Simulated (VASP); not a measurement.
# GaS5 in VASP: further runs, part 2 of 2

VASP 6.6.1. Earlier steps stand in the parts before.

### Step 5. Single point, PBE

Input file INCAR:

```
SYSTEM = GaS5
PREC     = Accurate       ! precision mode
ENCUT    = 500            ! plane-wave cutoff, eV
EDIFF    = 1E-6           ! SCF threshold, eV
ISMEAR   = 0              ! smearing method
SIGMA    = 0.2            ! smearing width, eV
LREAL    = .False.        ! projectors in reciprocal space
LASPH    = .True.         ! aspherical terms in the spheres
NELM     = 120            ! most SCF steps
ALGO     = Normal         ! electronic algorithm
ISIF     = 2              ! what is computed and relaxed
LWAVE    = .False.        ! write WAVECAR
LCHARG   = .True.         ! write CHGCAR
GGA      = PE             ! functional
LELF     = .True.         ! ELF
LVHAR    = .True.       
NBANDS   = 55             ! bands
GGA_COMPAT= .False.
```

Input file KPOINTS:

```
Automatic mesh
0
Gamma
  6 6 2
  0 0 0
```

Input file POSCAR:

```
GaS5
1.0
    0.0000000000      0.0000000000      4.7768626362
    3.5806132549     -3.5806132549     -2.3884313181
    7.1612265098      7.1612265098      0.0000000000
Ga S
2 10
Direct
    0.5000000000      1.0000000000      0.5000000000
    0.0000000000      1.0000000000      1.0000000000
    0.5000000000      1.0000000000      0.2553183662
    1.0000000000      1.0000000000      0.7553183662
    0.7553183662      0.5106367325      0.0000000000
    0.2553183662      0.5106367325      0.5000000000
    0.2446816338      0.4893632675      1.0000000000
    0.7446816338      0.4893632675      0.5000000000
    0.0000000000      1.0000000000      0.2446816338
    0.5000000000      1.0000000000      0.7446816338
    1.0000000000      1.0000000000      0.5000000000
    0.5000000000      0.0000000000      0.0000000000
```

The run is started by

```bash
$ cat potpaw_PBE.64/Ga_d/POTCAR potpaw_PBE.64/S/POTCAR > POTCAR
$ mpirun -np 1 vasp_std > vasp.out
```

Run time: 6.4 min. Hardware: 1 thread of Oxide Virtual Turin-like, shared host; peak memory 0.43 GiB.

The run converged. Its results:

* Free energy: -43.7606 eV
* Pressure: -0.1 GPa
* Largest force: 0.076 eV/Å
* Band gap on the k mesh: zero (bands 43 and 44 overlap by 1.85 eV)

Forces on the atoms (eV/Å):
```
Ga   0.000  0.000  0.000
Ga   0.000  0.000  0.000
S    0.012  0.012  0.000
S    0.012  0.012  0.000
S   -0.054  0.054  0.000
S   -0.054  0.054  0.000
S    0.054 -0.054  0.000
S    0.054 -0.054  0.000
S   -0.012 -0.012  0.000
S   -0.012 -0.012  0.000
S    0.000  0.000  0.000
S    0.000  0.000  0.000
```

Stress tensor (GPa, compression positive):
```
-0.50  0.08  0.00
 0.08 -0.50  0.00
 0.00  0.00  0.73
```

Levels at points of the mesh, in eV from the Fermi level:
| k point | band 40 | band 41 | band 42 | band 43 | band 44 | band 45 |
| --- | --- | --- | --- | --- | --- | --- |
| (0.00, 0.00, 0.00) | -0.21 | -0.16 | 0.05 | 1.01 | 1.02 | 1.15 |
| (0.50, 0.00, 0.00) | -1.04 | -0.98 | -0.98 | -0.85 | -0.85 | -0.58 |
| (0.00, 0.50, 0.00) | -1.09 | -0.47 | -0.22 | 0.06 | 0.52 | 0.53 |
| (0.00, 0.00, 0.50) | -0.70 | 0.59 | 0.59 | 0.82 | 0.82 | 1.32 |
| (0.50, 0.00, 0.50) | -1.03 | -0.94 | -0.94 | -0.80 | -0.80 | -0.69 |
| (0.00, 0.50, 0.50) | -0.91 | -0.69 | -0.69 | 0.31 | 0.31 | 0.35 |

### Step 6. Single point, r2SCAN

This run uses another cell than the first one, of 20.41 Å³/atom.

Input file POSCAR:

```
GaS5
1.0
   -3.5806132549      3.5806132549      2.3884313181
    3.5806132549     -3.5806132549      2.3884313181
    3.5806132549      3.5806132549     -2.3884313181
Ga S
1 5
Direct
    0.0000000000      0.0000000000      0.0000000000
    0.7553183662      0.7553183662      0.5106367325
    0.2446816338      0.7553183662      0.0000000000
    0.7553183662      0.2446816338      0.0000000000
    0.2446816338      0.2446816338      0.4893632675
    0.5000000000      0.5000000000      0.0000000000
```

Input file INCAR.step1:

```
  ALGO = Normal
  EDIFF = 1E-5
  ENCUT = 550
  GGA = PE
  GGA_COMPAT = F
  ISMEAR = 0
  LASPH = T
  LCHARG = F
  LREAL = F
  LWAVE = T
  NBANDS = 30
  NELM = 120
  PREC = Accurate
  SIGMA = 0.1
```

Input file INCAR.step2:

```
  ALGO = Normal
  EDIFF = 1E-6
  ENCUT = 550
  GGA_COMPAT = F
  ISIF = 2
  ISMEAR = 0
  ISTART = 1
  LASPH = T
  LCHARG = T
  LELF = T
  LMIXTAU = T
  LREAL = F
  LVHAR = T
  LWAVE = F
  METAGGA = R2SCAN
  NBANDS = 30
  NELM = 120
  PREC = Accurate
  SIGMA = 0.1
```

Input file KPOINTS:

```
k-points
0
Gamma
  8 8 8
```

Potentials or basis: VASP PAW PBE potentials, release 64 (Ga_d, S).

The run is started by

```bash
$ cat potpaw_PBE.64/Ga_d/POTCAR potpaw_PBE.64/S/POTCAR > POTCAR
$ cp INCAR.step1 INCAR
$ mpirun -np 1 vasp_std > vasp.out
$ cp INCAR.step2 INCAR
$ mpirun -np 1 vasp_std > vasp.out
```

Wall time 28 min (1 thread of Oxide Virtual Turin-like, shared host); peak memory 0.45 GiB.

The run converged. Its results:

```yaml
Free_energy: -49.7875 eV
Pressure: -1.8 GPa
Largest_force: 0.139 eV/Å
Band_gap_on_the_k_mesh: zero (an odd number of electrons rules out a gap without spin polarisation)
```

Forces on the atoms (eV/Å):
```
Ga   0.000  0.000  0.000
S    0.098  0.098  0.000
S    0.098 -0.098  0.000
S   -0.098  0.098  0.000
S   -0.098 -0.098  0.000
S    0.000  0.000  0.000
```

Stress tensor (GPa, compression positive):
```
-1.79  0.00  0.00
 0.00 -1.79  0.00
 0.00  0.00 -1.95
```

Levels at points of the mesh, in eV from the Fermi level:
```
           k point  band 17  band 18  band 19  band 20  band 21  band 22  band 23  band 24  band 25  band 26
(0.00, 0.00, 0.00)    -2.71    -2.71    -1.07    -0.28     1.04     1.04     1.13     3.73     5.00     5.11
(0.50, 0.00, 0.00)    -2.32    -1.66    -1.22    -1.18    -1.08    -0.89    -0.75     0.95     1.56     4.68
(0.50, 0.50, 0.00)    -3.39    -3.32    -1.83    -0.53    -0.28    -0.02     1.39     2.42     4.81     5.69
(0.50, 0.50, 0.50)    -4.02    -3.12    -1.76    -1.16    -1.16     0.47     0.47     0.80     4.49     4.49
```

Caveat: the PAW data sets were made with another functional, which shifts forces and pressure a little; an odd number of electrons without spin polarisation forces a metal; a magnetic or distorted state may lie lower.

### Step 7. Overview

| level | cell | k mesh | cutoff (eV) | smearing | gap on the mesh (eV) | pressure (GPa) | largest force (eV/Å) |
| --- | --- | --- | --- | --- | --- | --- | --- |
| PBE | a = 6.082 Å, angles 130.1, 130.1, 73.2°, 6 atoms, atomic positions A | 4 × 4 × 4 | 500 | gaussian 0.2 eV | none | -0.3 | 0.19 |
| PBE | a = 5.875 Å, angles 109.5, 109.5, 109.3°, 6 atoms, atomic positions B | 4 × 4 × 4 | 500 | gaussian 0.2 eV | none | 0.1 | 0.04 |
| PBE | a = 5.525 Å, angles 101.5, 101.5, 127.0°, 6 atoms, atomic positions C | 4 × 4 × 4 | 500 | gaussian 0.2 eV | none | -0.1 | 0.01 |
| PBE | a = 4.777, b = 5.599, c = 10.128 Å, angles 90.0, 90.0, 115.3°, 12 atoms, atomic positions D | 6 × 6 × 2 | 500 | gaussian 0.2 eV | none | -0.1 | 0.08 |
| r2SCAN | a = 5.599 Å, angles 100.5, 100.5, 129.5°, 6 atoms, atomic positions E | 8 × 8 × 8 | 550 | gaussian 0.1 eV | none | -1.8 | 0.14 |

Alike in all rows: task single point; potentials or basis VASP PAW PBE potentials, release 64 (Ga_d, S); no spin polarisation.

Caveats: some runs use coarse meshes; an odd number of electrons without spin polarisation forces a metal (at least some runs); a magnetic or distorted state may lie lower (at least some runs); the PAW data sets were made with another functional, which shifts forces and pressure a little (at least some runs).

Total energies depend on the potentials used, so only differences within one code and one set of settings carry meaning.
